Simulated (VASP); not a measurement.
# Sb5S2 (P6/mmm) in VASP: a series of runs

Sb5S2 is run at these levels: PBE; tasks: single point.

Program: VASP 6.6.1. These are calculated values, not measurements. Logs are shortened: lines on timing, memory, paths and dates and some standing lists are left out, and cuts for length are marked.

## 1. The cell of the first run

The structure is hexagonal, space group P6/mmm (No. 191). The conventional cell has a = 6.346 Å, b = 6.346 Å, c = 5.141 Å, α = 90.00°, β = 90.00°, γ = 120.00°. Sb (site symmetry mmm) has 8 Sb at 3.16 to 3.17 Å and 6 S at 3.17 to 4.08 Å within 4.2 Å. Sb (site symmetry -6m2) has 9 Sb at 3.16 to 3.66 Å and 3 S at 3.66 Å within 4.2 Å. S (site symmetry 6/mmm) has 2 S at 2.57 Å within 3.4 Å. Within 3.4 Å of S (site symmetry 6/mmm) lie 2 S at 2.57 Å and 6 Sb at 3.17 Å.

The cell was generated, and may not be a known phase.

## 2. Single point, PBE

The input, INCAR:

```
SYSTEM = Sb5S2
  PREC = Accurate
  ENCUT = 500
  EDIFF = 1E-6
  ISMEAR = 0
  SIGMA = 0.2
  LREAL = .False.
  LASPH = .True.
  NELM = 120
  ALGO = Normal
  ISIF = 2
  LWAVE = .False.
  LCHARG = .False.
  GGA = PE
  NBANDS = 28
  GGA_COMPAT = .False.
```

The input, KPOINTS:

```
Automatic mesh
0
Gamma
  3 3 2
  0 0 0
```

The input, POSCAR:

```
Sb5S2
1.0
    6.3460718037     -0.0000000031      0.0000000000
   -3.1730358992      5.4958593978      0.0000000000
    0.0000000000      0.0000000000      5.1412088696
Sb S
5 2
Direct
    0.5000000000      0.0000000000      0.0000000000
    0.0000000000      0.5000000000      0.0000000000
    0.5000000000      0.5000000000      0.0000000000
    0.3333333333      0.6666666667      0.5000000000
    0.6666666667      0.3333333333      0.5000000000
    0.0000000000      0.0000000000      0.5000000000
    0.0000000000      0.0000000000      0.0000000000
```

Potentials or basis: VASP PAW PBE potentials, release 64 (Sb, S).

The run is started by

```sh
$ cat potpaw_PBE.64/Sb/POTCAR potpaw_PBE.64/S/POTCAR > POTCAR
$ mpirun -np 1 vasp_std > vasp.out
```

OUTCAR:

```text
SYSTEM = Sb5S2
   PREC = Accurate
   ENCUT = 500
   EDIFF = 1E-6
   ISMEAR = 0
   LREAL = .False.
   LASPH = .True.
   NELM = 120
   ISIF = 2
   GGA = PE

 ion  position               nearest neighbor table
   1  0.500  0.000  0.000-   4 3.16   5 3.16   4 3.16   5 3.16   2 3.17   2 3.17   7 3.17   7 3.17
                             3 3.17   3 3.17
   2  0.000  0.500  0.000-   4 3.16   5 3.16   4 3.16   5 3.16   1 3.17   1 3.17   3 3.17   3 3.17
                             7 3.17   7 3.17
   3  0.500  0.500  0.000-   4 3.16   5 3.16   4 3.16   5 3.16   7 3.17   7 3.17   2 3.17   2 3.17
                             1 3.17   1 3.17
   4  0.333  0.667  0.500-   2 3.16   2 3.16   1 3.16   1 3.16   3 3.16   3 3.16   5 3.66   5 3.66
                             5 3.66
   5  0.667  0.333  0.500-   2 3.16   2 3.16   1 3.16   1 3.16   3 3.16   3 3.16   4 3.66   4 3.66
                             4 3.66
   6  0.000  0.000  0.500-   7 2.57   7 2.57
   7  0.000  0.000  0.000-   6 2.57   6 2.57   3 3.17   3 3.17   1 3.17   1 3.17   2 3.17   2 3.17

  LATTYP: Found a hexagonal cell.
 ALAT       =     6.3460718037
 C/A-ratio  =     0.8101403559

  Lattice vectors:

 A1 = (   6.3460718037,  -0.0000000031,   0.0000000000)
 A2 = (  -3.1730358992,   5.4958593978,   0.0000000000)
 A3 = (   0.0000000000,   0.0000000000,   5.1412088696)

Analysis of symmetry for initial positions (statically):
=====================================================================
 Subroutine PRICEL returns:
 Original cell was already a primitive cell.

 Routine SETGRP: Setting up the symmetry group for a
 hexagonal supercell.

 Subroutine GETGRP returns: Found 24 space group operations
 (whereof 24 operations were pure point group operations)
 out of a pool of 24 trial point group operations.

The static configuration has the point symmetry D_6h.

Analysis of symmetry for dynamics (positions and initial velocities):
=====================================================================
 Subroutine PRICEL returns:
 Original cell was already a primitive cell.

 Routine SETGRP: Setting up the symmetry group for a
 hexagonal supercell.

 Subroutine GETGRP returns: Found 24 space group operations
 (whereof 24 operations were pure point group operations)
 out of a pool of 24 trial point group operations.

The dynamic configuration has the point symmetry D_6h.

 Subroutine INISYM returns: Found 24 space group operations
 (whereof 24 operations are pure point group operations),
 and found     1 'primitive' translations

----------------------------------------------------------------------------------------

                                     Primitive cell

  volume of cell :     179.3106

  direct lattice vectors                    reciprocal lattice vectors
     6.346071804 -0.000000003  0.000000000     0.157577795  0.090977582  0.000000000
    -3.173035899  5.495859398  0.000000000     0.000000000  0.181955164  0.000000000
     0.000000000  0.000000000  5.141208870     0.000000000  0.000000000  0.194506783

  length of vectors
     6.346071804  6.346071804  5.141208870     0.181955164  0.181955164  0.194506783

  position of ions in fractional coordinates (direct lattice)
     0.500000000  1.000000000  0.000000000
     0.000000000  0.500000000  0.000000000
     0.500000000  0.500000000  0.000000000
     0.333333333  0.666666667  0.500000000
     0.666666667  0.333333333  0.500000000
     0.000000000  0.000000000  0.500000000
     0.000000000  0.000000000  0.000000000

  ion indices of the primitive-cell ions
   primitive index   ion index
                 1           1
                 2           2
                 3           3
                 4           4
                 5           5
                 6           6
                 7           7

----------------------------------------------------------------------------------------

 KPOINTS: Automatic mesh

Automatic generation of k-mesh.
 Grid dimensions read from file:
 generate k-points for:    3    3    2

 Generating k-lattice:

  Cartesian coordinates                     Fractional coordinates (reciprocal lattice)
     0.052525932  0.030325861  0.000000000     0.333333333  0.000000000  0.000000000
     0.000000000  0.060651721  0.000000000    -0.000000000  0.333333333  0.000000000
     0.000000000  0.000000000  0.097253392     0.000000000  0.000000000  0.500000000

  Length of vectors
     0.060651721  0.060651721  0.097253392

  Shift w.r.t. Gamma in fractional coordinates (k-lattice)
     0.000000000  0.000000000  0.000000000

 Subroutine IBZKPT returns following result:
 ===========================================

 Found      6 irreducible k-points:

 Following reciprocal coordinates:
            Coordinates               Weight
  0.000000  0.000000  0.000000      1.000000
  0.333333  0.000000  0.000000      6.000000
  0.333333  0.333333  0.000000      2.000000
  0.000000  0.000000  0.500000      1.000000
  0.333333  0.000000  0.500000      6.000000
  0.333333  0.333333  0.500000      2.000000
   k-points           NKPTS =      6   k-points in BZ     NKDIM =      6   number of bands    NBANDS=     28
   number of dos      NEDOS =    301   number of ions     NIONS =      7
   total plane-waves  NPLWV =  92160
   dimension x,y,z NGX =    48 NGY =   48 NGZ =   40
   dimension x,y,z NGXF=    96 NGYF=   96 NGZF=   80
   ions per type =               5   2
   NGX,Y,Z   is equivalent  to a cutoff of  12.57, 12.57, 12.93 a.u.
   NGXF,Y,Z  is equivalent  to a cutoff of  25.15, 25.15, 25.87 a.u.
 SYSTEM =  Sb5S2
   PREC   = accura    normal or accurate (medium, high low for compatibility)
   ISTART =      0    job   : 0-new  1-cont  2-samecut
   ICHARG =      2    charge: 1-file 2-atom 10-const
   ISPIN  =      1    spin polarized calculation?
   LNONCOLLINEAR =      F non collinear calculations
   LSORBIT =      F    spin-orbit coupling
   LASPH  =      T    aspherical Exc in radial PAW
   ENCUT  =  500.0 eV  36.75 Ry    6.06 a.u.  11.57 11.57  9.37*2*pi/ulx,y,z
   NELM   =    120;   NELMIN=  2; NELMDL= -5     # of ELM steps
   EDIFF  = 0.1E-05   stopping-criterion for ELM
   LREAL  =      F    real-space projection
[... 7 lines left out ...]
   TEBEG  =    0.0;   TEEND  =   0.0 temperature during run
   PSTRESS=    0.0 pullay stress
   NELECT =      37.0000    total number of electrons
   NUPDOWN=      -1.0000    fix difference up-down
   EMIN   =  10.00;   EMAX   =-10.00  energy-range for DOS
   EFERMI =   0.00;   METHOD = LEGACY
   ISMEAR =     0;   SIGMA  =   0.20  broadening in eV -4-tet -1-fermi 0-gaus
   EFERMI_NEDOS =   21; number of points for ismear=-14 and -15
   IALGO  =     38    algorithm
   IMIX   =      4    mixing-type and parameters
     AMIX     =   0.40;   BMIX     =  1.00
     AMIX_MAG =   1.60;   BMIX_MAG =  1.00
  volume/ion in A,a.u.               =      25.62       172.86
  Fermi-wavevector in a.u.,A,eV,Ry     =   0.967402  1.828124 12.733227  0.935866
  Thomas-Fermi vector in A             =   2.097284
   LORBIT       =      0    0 simple, 1 ext, 2 COOP (PROOUT), +10 PAW based schemes
   GGA     = PE    functional components
   LHFCALC =     F    Hartree Fock is set to
   AEXX    =    0.0000 exact exchange contribution
   IVDW    =     0    specifies the selected vdW correction
   LEPSILON=     F    determine dielectric tensor
   LRPA    =     F    only Hartree local field effects (RPA)
 non-spin polarized calculation
 Gauss-broadening in eV      SIGMA  =   0.20
  energy-cutoff  :      500.00
  volume of cell :      179.31
 maximum number of plane-waves:      4602
 NGX is ok and might be reduce to    48

 number of electron      36.9999998 magnetization

 Free energy of the ion-electron system (eV)
  ---------------------------------------------------
  ext. energy  EPLUGINS =         0.00000000
  ---------------------------------------------------
  free energy    TOTEN  =       -26.21211103 eV

  energy without entropy =      -26.14023017  energy(sigma->0) =      -26.17617060

 E-fermi :   6.9251     XC(G=0):  -9.9690

 val. band max:        6.8762948925   @ k =   0.3333   0.0000   0.5000
 cond. band min:       6.9314519808   @ k =   0.0000   0.0000   0.0000
 fundamental gap:      0.0551570882
 Fermi energy:         6.9251061960

 k-point     1 :       0.0000    0.0000    0.0000
  band No.  band energies     occupation
      1      -6.5535      2.00000
      2      -4.7717      2.00000
      3      -3.0572      2.00000
      4      -2.1877      2.00000
      5      -1.3638      2.00000
      6      -1.3638      2.00000
[... 20 lines left out ...]
     27      11.6042      0.00000
     28      11.6210      0.00000

 k-point     2 :       0.3333    0.0000    0.0000
  band No.  band energies     occupation
      1      -6.2520      2.00000
      2      -4.9065      2.00000
      3      -3.5967      2.00000
      4      -2.9939      2.00000
      5      -1.6067      2.00000
      6      -0.3812      2.00000
[... 20 lines left out ...]
     27      11.5106      0.00000
     28      11.7425      0.00000

 k-point     3 :       0.3333    0.3333    0.0000
  band No.  band energies     occupation
      1      -6.0583      2.00000
      2      -4.5818      2.00000
      3      -4.5818      2.00000
      4      -2.9889      2.00000
      5      -1.3153      2.00000
      6      -0.2554      2.00000
[... 20 lines left out ...]
     27      11.1449      0.00000
     28      11.6413      0.00000

 k-point     4 :       0.0000    0.0000    0.5000
  band No.  band energies     occupation
      1      -5.8193      2.00000
      2      -4.6650      2.00000
      3      -3.7411      2.00000
      4      -3.0799      2.00000
      5      -1.3962      2.00000
      6      -1.0055      2.00000
[... 20 lines left out ...]
     27      11.9371      0.00000
     28      11.9371      0.00000

 k-point     5 :       0.3333    0.0000    0.5000
  band No.  band energies     occupation
      1      -5.5271      2.00000
      2      -4.5214      2.00000
      3      -3.9184      2.00000
      4      -3.0162      2.00000
      5      -2.4793      2.00000
      6      -1.9973      2.00000
[... 20 lines left out ...]
     27      11.1279      0.00000
     28      11.1935      0.00000

 k-point     6 :       0.3333    0.3333    0.5000
  band No.  band energies     occupation
      1      -5.3406      2.00000
      2      -4.4495      2.00000
      3      -3.5930      2.00000
      4      -3.5930      2.00000
      5      -2.6457      2.00000
      6      -2.6457      2.00000
[... 20 lines left out ...]
     27       9.6400      0.00000
     28      10.3931      0.00000

------------------------ aborting loop because EDIFF is reached ----------------------------------------

  FORCE on cell =-STRESS in cart. coord.  units (eV):
  Direction    XX          YY          ZZ          XY          YZ          ZX
  --------------------------------------------------------------------------------------
  -------------------------------------------------------------------------------------
  Total       -0.3707067     -0.3707067     -0.0540545      0.0000000      0.0000000      0.0000000
  in kB       -3.3123419     -3.3123419     -0.4829881      0.0000000      0.0000000      0.0000000
  external PRESSURE =      -2.3692240 kB  Pullay stress =       0.0000000 kB

 VOLUME and BASIS-vectors are now :
 -----------------------------------------------------------------------------
  energy-cutoff  :      500.00
  volume of cell :      179.31
      direct lattice vectors                 reciprocal lattice vectors
     6.346071804 -0.000000003  0.000000000     0.157577795  0.090977582  0.000000000
    -3.173035899  5.495859398  0.000000000     0.000000000  0.181955164  0.000000000
     0.000000000  0.000000000  5.141208870     0.000000000  0.000000000  0.194506783

 POSITION                                       TOTAL-FORCE (eV/Angst)
 -----------------------------------------------------------------------------------
      3.17304     -0.00000      0.00000         0.000000      0.000000      0.000000
     -1.58652      2.74793      0.00000         0.000000      0.000000      0.000000
      1.58652      2.74793      0.00000         0.000000      0.000000      0.000000
      0.00000      3.66391      2.57060         0.000000     -0.000000      0.000000
      3.17304      1.83195      2.57060        -0.000000      0.000000     -0.000000
      0.00000      0.00000      2.57060         0.000000      0.000000      0.000000
      0.00000      0.00000      0.00000         0.000000      0.000000      0.000000
 -----------------------------------------------------------------------------------
    total drift:                               -0.000000      0.000000      0.000000

  FREE ENERGIE OF THE ION-ELECTRON SYSTEM (eV)
  ---------------------------------------------------
  free  energy   TOTEN  =       -26.2121110332 eV

  energy  without entropy=      -26.1402301697  energy(sigma->0) =      -26.17617060
```

It took 49 s on 1 thread of Intel Xeon (Emerald Rapids), shared host; peak memory 0.29 GiB.

Results:

- Free energy: -26.2121 eV
- Pressure: -0.2 GPa
- Band gap on the k mesh: zero (an odd number of electrons rules out a gap without spin polarisation)

Caveat: the k points lie up to 0.61 Å⁻¹ apart, too coarse for converged energies and pressures of a metal; spin-orbit coupling is left out, which moves the levels of the heavy elements; an odd number of electrons without spin polarisation forces a metal; a magnetic or distorted state may lie lower.

(Part 1 of 2 ends here.)

The gap in the log of VASP goes by the Fermi energy; the results here count the filled bands.